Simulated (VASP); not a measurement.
# RuBrF in VASP: a series of runs

RuBrF is run at these levels: HSE06, LDA; tasks: single point.

Program: VASP 6.6.1. These are calculated values, not measurements. Logs are shortened: lines on timing, memory, paths and dates and some standing lists are left out, and cuts for length are marked.

**1. The cell of the first run**

The cell holds a slab with vacuum, 3 atoms: a = 3.531 Å, b = 3.531 Å, c = 29.309 Å, α = 90.00°, β = 90.00°, γ = 120.00°.

**2. Single point, HSE06**

The input, POSCAR:

```
RuBrF
1.0
    3.5307565240      0.0000000000      0.0000000000
   -1.7653782620      3.0577248443      0.0000000000
    0.0000000000      0.0000000000     29.3088474904
Ru F Br
1 1 1
Direct
    0.0000000000      0.0000000000      0.3107353497
    0.3333333333      0.6666666667      0.3436896293
    0.6666666667      0.3333333333      0.2667985529
```

The input, INCAR.step1:

```
SYSTEM = RuBrF
PREC = Accurate ; ENCUT = 520
EDIFF = 1E-5 ; ISMEAR = -1
SIGMA = 0.02 ; LREAL = .FALSE.
LASPH = .TRUE. ; NELM = 100
ALGO = Normal ; ISIF = 2
LWAVE = .TRUE. ; LCHARG = .FALSE.
LDIPOL = .TRUE. ; IDIPOL = 3
DIPOL = 0.5 0.5 0.307 ; NBANDS = 21
GGA = PE
```

The input, INCAR.step2:

```
SYSTEM = RuBrF
PREC = Accurate ; ENCUT = 520
EDIFF = 1E-6 ; ISMEAR = -1
SIGMA = 0.02 ; LREAL = .FALSE.
LASPH = .TRUE. ; NELM = 100
ALGO = Normal ; ISIF = 2
LWAVE = .FALSE. ; LCHARG = .FALSE.
LDIPOL = .TRUE. ; IDIPOL = 3
DIPOL = 0.5 0.5 0.307 ; GGA = PE
LHFCALC = .TRUE. ; HFSCREEN = 0.2079
PRECFOCK = Normal ; NBANDS = 21
ISTART = 1
```

The input, KPOINTS:

```
regular mesh
0
G
  6 6 1
  0 0 0
```

Potentials or basis: VASP PAW PBE potentials, release 64 (Ru_pv, F, Br).

Command:

```bash
> cat potpaw_PBE.64/Ru_pv/POTCAR potpaw_PBE.64/F/POTCAR potpaw_PBE.64/Br/POTCAR > POTCAR
> cp INCAR.step1 INCAR
> mpirun -np 1 vasp_std > vasp.out
> cp INCAR.step2 INCAR
> mpirun -np 1 vasp_std > vasp.out
```

OUTCAR:

```text
SYSTEM = RuBrF
   PREC = Accurate
   ENCUT = 520
   EDIFF = 1E-6
   ISMEAR = -1
   LREAL = .FALSE.
   LASPH = .TRUE.
   NELM = 100
   ISIF = 2
   GGA = PE
   LHFCALC = .TRUE.
   HFSCREEN = 0.2079
   PRECFOCK = Normal
   ISTART = 1

 ion  position               nearest neighbor table
   1  0.000  0.000  0.311-   2 2.26   2 2.26   2 2.26   3 2.41   3 2.41   3 2.41
   2  0.333  0.667  0.344-   1 2.26   1 2.26   1 2.26
   3  0.667  0.333  0.267-   1 2.41   1 2.41   1 2.41

  LATTYP: Found a hexagonal cell.
 ALAT       =     3.5307565240
 C/A-ratio  =     8.3010106449

  Lattice vectors:

 A1 = (   3.5307565240,   0.0000000000,   0.0000000000)
 A2 = (  -1.7653782620,   3.0577248443,   0.0000000000)
 A3 = (   0.0000000000,   0.0000000000,  29.3088474904)

Analysis of symmetry for initial positions (statically):
=====================================================================
 Subroutine PRICEL returns:
 Original cell was already a primitive cell.

 Routine SETGRP: Setting up the symmetry group for a
 hexagonal supercell.

 Subroutine GETGRP returns: Found  6 space group operations
 (whereof  6 operations were pure point group operations)
 out of a pool of 24 trial point group operations.

The static configuration has the point symmetry C_3v.

Analysis of symmetry for dynamics (positions and initial velocities):
=====================================================================
 Subroutine PRICEL returns:
 Original cell was already a primitive cell.

 Routine SETGRP: Setting up the symmetry group for a
 hexagonal supercell.

 Subroutine GETGRP returns: Found  6 space group operations
 (whereof  6 operations were pure point group operations)
 out of a pool of 24 trial point group operations.

The dynamic configuration has the point symmetry C_3v.

 Subroutine INISYM returns: Found  6 space group operations
 (whereof  6 operations are pure point group operations),
 and found     1 'primitive' translations

----------------------------------------------------------------------------------------

                                     Primitive cell

  volume of cell :     316.4207

  direct lattice vectors                    reciprocal lattice vectors
     3.530756524  0.000000000  0.000000000     0.283225420  0.163520273  0.000000000
    -1.765378262  3.057724844  0.000000000     0.000000000  0.327040545  0.000000000
     0.000000000  0.000000000 29.308847490     0.000000000  0.000000000  0.034119390

  length of vectors
     3.530756524  3.530756524 29.308847490     0.327040545  0.327040545  0.034119390

  position of ions in fractional coordinates (direct lattice)
     0.000000000  0.000000000  0.310735350
     0.333333333  0.666666667  0.343689629
     0.666666667  0.333333333  0.266798553

  ion indices of the primitive-cell ions
   primitive index   ion index
                 1           1
                 2           2
                 3           3

----------------------------------------------------------------------------------------

 KPOINTS: regular mesh

Automatic generation of k-mesh.
 Grid dimensions read from file:
 generate k-points for:    6    6    1

 Generating k-lattice:

  Cartesian coordinates                     Fractional coordinates (reciprocal lattice)
     0.047204237  0.027253379  0.000000000     0.166666667  0.000000000  0.000000000
     0.000000000  0.054506758  0.000000000     0.000000000  0.166666667  0.000000000
     0.000000000  0.000000000  0.034119390     0.000000000  0.000000000  1.000000000

  Length of vectors
     0.054506758  0.054506758  0.034119390

  Shift w.r.t. Gamma in fractional coordinates (k-lattice)
     0.000000000  0.000000000  0.000000000

 Subroutine IBZKPT returns following result:
 ===========================================

 Found      7 irreducible k-points:

 Following reciprocal coordinates:
            Coordinates               Weight
  0.000000  0.000000  0.000000      1.000000
  0.166667  0.000000  0.000000      6.000000
  0.333333  0.000000  0.000000      6.000000
  0.500000  0.000000  0.000000      3.000000
  0.166667  0.166667  0.000000      6.000000
  0.333333  0.166667  0.000000     12.000000
  0.333333  0.333333  0.000000      2.000000
   k-points           NKPTS =      7   k-points in BZ     NKDIM =     36   number of bands    NBANDS=     21
   number of dos      NEDOS =    301   number of ions     NIONS =      3
   total plane-waves  NPLWV = 175616
   dimension x,y,z NGX =    28 NGY =   28 NGZ =  224
   dimension x,y,z NGXF=    56 NGYF=   56 NGZF=  448
   ions per type =               1   1   1
   NGX,Y,Z   is equivalent  to a cutoff of  13.18, 13.18, 12.71 a.u.
   NGXF,Y,Z  is equivalent  to a cutoff of  26.37, 26.37, 25.41 a.u.
 SYSTEM =  RuBrF
   PREC   = accura    normal or accurate (medium, high low for compatibility)
   ISTART =      1    job   : 0-new  1-cont  2-samecut
   ICHARG =      0    charge: 1-file 2-atom 10-const
   ISPIN  =      1    spin polarized calculation?
   LNONCOLLINEAR =      F non collinear calculations
   LSORBIT =      F    spin-orbit coupling
   LASPH  =      T    aspherical Exc in radial PAW
   ENCUT  =  520.0 eV  38.22 Ry    6.18 a.u.   6.56  6.56 54.50*2*pi/ulx,y,z
   NELM   =    100;   NELMIN=  2; NELMDL=  0     # of ELM steps
   EDIFF  = 0.1E-05   stopping-criterion for ELM
   LREAL  =      F    real-space projection
   EDIFFG = 0.1E-04   stopping-criterion for IOM
   NSW    =      0    number of steps for IOM
   IBRION =     -1    ionic relax: 0-MD 1-quasi-New 2-CG
   NFREE  =      0    steps in history (QN), initial steepest desc. (CG)
   ISIF   =      2    stress and relaxation
   ISYM   =      3    0-nonsym 1-usesym 2-fastsym
   POTIM  = 0.5000    time-step for ionic-motion
   TEBEG  =    0.0;   TEEND  =   0.0 temperature during run
   PSTRESS=    0.0 pullay stress
   NELECT =      28.0000    total number of electrons
   NUPDOWN=      -1.0000    fix difference up-down
   EMIN   =  10.00;   EMAX   =-10.00  energy-range for DOS
   EFERMI =   0.00;   METHOD = LEGACY
   ISMEAR =    -1;   SIGMA  =   0.02  broadening in eV -4-tet -1-fermi 0-gaus
   EFERMI_NEDOS =   21; number of points for ismear=-14 and -15
   IALGO  =     38    algorithm
   IMIX   =      1    mixing-type and parameters
     AMIX     =   0.40;   BMIX     =  1.00
     AMIX_MAG =   1.60;   BMIX_MAG =  1.00
  volume/ion in A,a.u.               =     105.47       711.77
  Fermi-wavevector in a.u.,A,eV,Ry     =   0.729523  1.378599  7.241080  0.532204
  Thomas-Fermi vector in A             =   1.821266
   LORBIT       =      0    0 simple, 1 ext, 2 COOP (PROOUT), +10 PAW based schemes
   GGA     = PE    functional components
   LHFCALC =     T    Hartree Fock is set to
   PRECFOCK=normal    Normal, Fast or Accurate (Low or Medium for compatibility)
   ENCUT4O =  -1.0   cutoff for four orbital integrals eV
   NKREDX  =     1    reduce k-point grid by
   NKREDY  =     1    reduce k-point grid by
   NKREDZ  =     1    reduce k-point grid by
   AEXX    =    0.2500 exact exchange contribution
   HFSCREEN=    0.2079 screening length (either q_TF or 0.3 A-1)
   HFSCREENC=   0.2079 screening length for correlation (either q_TF or 0.3 A-1)
   ENCUTFOCK=  -1.0 apply spherical cutoff to Coloumb kernel
   IVDW    =     0    specifies the selected vdW correction
   LEPSILON=     F    determine dielectric tensor
   LRPA    =     F    only Hartree local field effects (RPA)
 non-spin polarized calculation
  energy-cutoff  :      520.00
  volume of cell :      316.42
 maximum number of plane-waves:      8641
 NGX is ok and might be reduce to    28
  NGX = 20; NGY = 20; NGZ =168

 number of electron      27.9999996 magnetization

 dipolmoment           0.000000      0.000000      0.116352 electrons x Angstroem

 Free energy of the ion-electron system (eV)
  ---------------------------------------------------
  ext. energy  EPLUGINS =         0.00000000
  ---------------------------------------------------
  free energy    TOTEN  =       -18.77758611 eV

  energy without entropy =      -18.77758611  energy(sigma->0) =      -18.77758611

 E-fermi :  -4.1811     XC(G=0):  -1.7462

 val. band max:       -4.6985877140   @ k =   0.3333   0.3333   0.0000
 cond. band min:      -1.8471541097   @ k =   0.3333   0.3333   0.0000
 fundamental gap:      2.8514336043
 Fermi energy:        -4.1811106560

 k-point     1 :       0.0000    0.0000    0.0000
  band No.  band energies     occupation
      1     -48.8328      2.00000
      2     -48.8328      2.00000
      3     -48.7201      2.00000
      4     -29.8082      2.00000
      5     -22.4918      2.00000
      6     -11.1409      2.00000
[... 13 lines left out ...]
     20       1.8523      0.00000
     21       2.3709      0.00000

 k-point     2 :       0.1667    0.0000    0.0000
  band No.  band energies     occupation
      1     -48.8492      2.00000
      2     -48.8361      2.00000
      3     -48.7164      2.00000
      4     -29.7840      2.00000
      5     -22.3606      2.00000
      6     -11.0892      2.00000
[... 13 lines left out ...]
     20       2.3536      0.00000
     21       2.8723      0.00000

 k-point     3 :       0.3333    0.0000    0.0000
  band No.  band energies     occupation
      1     -48.8819      2.00000
      2     -48.8427      2.00000
      3     -48.7092      2.00000
      4     -29.7395      2.00000
      5     -22.0648      2.00000
      6     -11.2898      2.00000
[... 13 lines left out ...]
     20       3.4511      0.00000
     21       3.8640      0.00000

 k-point     4 :       0.5000    0.0000    0.0000
  band No.  band energies     occupation
      1     -48.8982      2.00000
      2     -48.8461      2.00000
      3     -48.7055      2.00000
      4     -29.7192      2.00000
      5     -21.8966      2.00000
      6     -11.8044      2.00000
[... 13 lines left out ...]
     20       4.6919      0.00000
     21       5.0148      0.00000

 k-point     5 :       0.1667    0.1667    0.0000
  band No.  band energies     occupation
      1     -48.8705      2.00000
      2     -48.8444      2.00000
      3     -48.7110      2.00000
      4     -29.7502      2.00000
      5     -22.1439      2.00000
      6     -10.9659      2.00000
[... 13 lines left out ...]
     20       3.1737      0.00000
     21       3.7919      0.00000

 k-point     6 :       0.3333    0.1667    0.0000
  band No.  band energies     occupation
      1     -48.8894      2.00000
      2     -48.8549      2.00000
      3     -48.7055      2.00000
      4     -29.7193      2.00000
      5     -21.8991      2.00000
      6     -11.4373      2.00000
[... 13 lines left out ...]
     20       4.6172      0.00000
     21       4.8706      0.00000

 k-point     7 :       0.3333    0.3333    0.0000
  band No.  band energies     occupation
      1     -48.8771      2.00000
      2     -48.8769      2.00000
      3     -48.7038      2.00000
      4     -29.7095      2.00000
      5     -21.8124      2.00000
      6     -11.1052      2.00000
[... 13 lines left out ...]
     20       5.6215      0.00000
     21       6.1792      0.00000

------------------------ aborting loop because EDIFF is reached ----------------------------------------

 vacuum level on the upper side and lower side of the slab       (xc-potential included)         0.960        -0.956

  FORCE on cell =-STRESS in cart. coord.  units (eV):
  Direction    XX          YY          ZZ          XY          YZ          ZX
  --------------------------------------------------------------------------------------
  -------------------------------------------------------------------------------------
  Total        0.0374915      0.0374915     -0.0021678      0.0000000      0.0000000      0.0000000
  in kB        0.1898361      0.1898361     -0.0109763      0.0000000      0.0000000      0.0000000
  external PRESSURE =       0.1228987 kB  Pullay stress =       0.0000000 kB

 VOLUME and BASIS-vectors are now :
 -----------------------------------------------------------------------------
  energy-cutoff  :      520.00
  volume of cell :      316.42
      direct lattice vectors                 reciprocal lattice vectors
     3.530756524  0.000000000  0.000000000     0.283225420  0.163520273  0.000000000
    -1.765378262  3.057724844  0.000000000     0.000000000  0.327040545  0.000000000
     0.000000000  0.000000000 29.308847490     0.000000000  0.000000000  0.034119390

 POSITION                                       TOTAL-FORCE (eV/Angst)
 -----------------------------------------------------------------------------------
      0.00000      0.00000      9.10729         0.000000      0.000000      0.031317
     -0.00000      2.03848     10.07315        -0.000000     -0.000000      0.003837
      1.76538      1.01924      7.81956         0.000000     -0.000000     -0.035154
 -----------------------------------------------------------------------------------
    total drift:                               -0.000001      0.000000      0.000596

  FREE ENERGIE OF THE ION-ELECTRON SYSTEM (eV)
  ---------------------------------------------------
  free  energy   TOTEN  =       -18.7775861098 eV

  energy  without entropy=      -18.7775861098  energy(sigma->0) =      -18.77758611

 vacuum level on the upper side and lower side of the slab         2.611         0.661
```

Wall time 71 min (1 thread of AMD EPYC 7R13 (Zen 3), shared host); peak memory 0.57 GiB.

What came out:

- Free energy: -18.7776 eV
- Largest force: 0.035 eV/Å
- Band gap on the k mesh: 2.85 eV

Forces in eV/Å, atoms in the order of the input:
```
Ru   0.000  0.000  0.031
F    0.000  0.000  0.004
Br   0.000  0.000 -0.035
```

Levels at points of the mesh, in eV from the valence-band top:
```
           k point  band 10  band 11  band 12  band 13  band 14  band 15  band 16  band 17  band 18  band 19
(0.00, 0.00, 0.00)    -3.32    -3.32    -0.98    -0.98    -0.02     4.01     4.01     4.68     5.57     5.92
(0.50, 0.00, 0.00)    -4.40    -4.09    -0.88    -0.27    -0.18     3.52     3.92     7.11     7.57     9.26
```

Caveat: the PAW data sets were made with another functional, which shifts forces and pressure a little.

**3. Single point, LDA**

This run uses another cell than the first one.

The input, INCAR:

```
PREC     = Accurate       # precision mode
ENCUT    = 520            # plane-wave cutoff, eV
EDIFF    = 1E-6           # SCF threshold, eV
ISMEAR   = -1             # smearing method
SIGMA    = 0.02           # smearing width, eV
LREAL    = False          # projectors in reciprocal space
LASPH    = True           # aspherical terms in the spheres
NELM     = 80             # most SCF steps
ALGO     = Normal         # electronic algorithm
ISIF     = 2              # what is computed and relaxed
LWAVE    = False          # write WAVECAR
LCHARG   = False          # write CHGCAR
LDIPOL   = True         
IDIPOL   = 3            
DIPOL    = 0.5 0.5 0.307
GGA      = CA             # functional
NBANDS   = 21             # bands
```

The input, KPOINTS:

```
Automatic mesh
0
Gamma
  12 12 1
```

The input, POSCAR:

```
RuBrF
1.0
    3.4907924489      0.0000000000      0.0000000000
   -1.7453962245      3.0231149401      0.0000000000
    0.0000000000      0.0000000000     29.3088474904
Ru F Br
1 1 1
Direct
    0.0000000000      0.0000000000      0.3094996722
    0.3333333333      0.6666666667      0.3427942919
    0.6666666667      0.3333333333      0.2689295677
```

Potentials or basis: VASP PAW LDA potentials, release 64 (Ru_pv, F, Br).

Command:

```bash
> cat potpaw_LDA.64/Ru_pv/POTCAR potpaw_LDA.64/F/POTCAR potpaw_LDA.64/Br/POTCAR > POTCAR
> mpirun -np 1 vasp_std > vasp.out
```

OUTCAR:

```text
PREC = Accurate
   ENCUT = 520
   EDIFF = 1E-6
   ISMEAR = -1
   LREAL = False
   LASPH = True
   NELM = 80
   ISIF = 2
   GGA = CA

 ion  position               nearest neighbor table
   1  0.000  0.000  0.309-   2 2.24   2 2.24   2 2.24   3 2.34   3 2.34   3 2.34
   2  0.333  0.667  0.343-   1 2.24   1 2.24   1 2.24
   3  0.667  0.333  0.269-   1 2.34   1 2.34   1 2.34

  LATTYP: Found a hexagonal cell.
 ALAT       =     3.4907924489
 C/A-ratio  =     8.3960441417

  Lattice vectors:

[... 644 lines left out ...]
  Direction    XX          YY          ZZ          XY          YZ          ZX
  --------------------------------------------------------------------------------------
  -------------------------------------------------------------------------------------
  Total        0.1274841      0.1274841      0.0438430     -0.0000000      0.0000000      0.0000000
  in kB        0.6603725      0.6603725      0.2271084     -0.0000000      0.0000000      0.0000000
  external PRESSURE =       0.5159512 kB  Pullay stress =       0.0000000 kB

 VOLUME and BASIS-vectors are now :
 -----------------------------------------------------------------------------
  energy-cutoff  :      520.00
  volume of cell :      309.30
      direct lattice vectors                 reciprocal lattice vectors
     3.490792449  0.000000000  0.000000000     0.286467905  0.165392322  0.000000000
    -1.745396225  3.023114940  0.000000000     0.000000000  0.330784644  0.000000000
     0.000000000  0.000000000 29.308847490     0.000000000  0.000000000  0.034119390

 POSITION                                       TOTAL-FORCE (eV/Angst)
 -----------------------------------------------------------------------------------
      0.00000      0.00000      9.07108         0.000000      0.000000      0.044175
     -0.00000      2.01541     10.04691        -0.000000     -0.000000      0.018972
      1.74540      1.00770      7.88202        -0.000000      0.000000     -0.063147
 -----------------------------------------------------------------------------------
    total drift:                                0.000001     -0.000000     -0.000910

  FREE ENERGIE OF THE ION-ELECTRON SYSTEM (eV)
  ---------------------------------------------------
  free  energy   TOTEN  =       -16.3278567169 eV

  energy  without entropy=      -16.3278567169  energy(sigma->0) =      -16.32785672

 vacuum level on the upper side and lower side of the slab         2.699         0.694
```

Wall time 3.5 min (1 thread of Intel Xeon 8259CL, shared host); peak memory 0.41 GiB.

Results:

```
Free energy            : -16.3279 eV
Largest force          : 0.063 eV/Å
Band gap on the k mesh : 1.12 eV (least direct gap 1.48 eV)
```

Forces on the atoms (eV/Å):
```
Ru   0.000  0.000  0.044
F    0.000  0.000  0.019
Br   0.000  0.000 -0.063
```
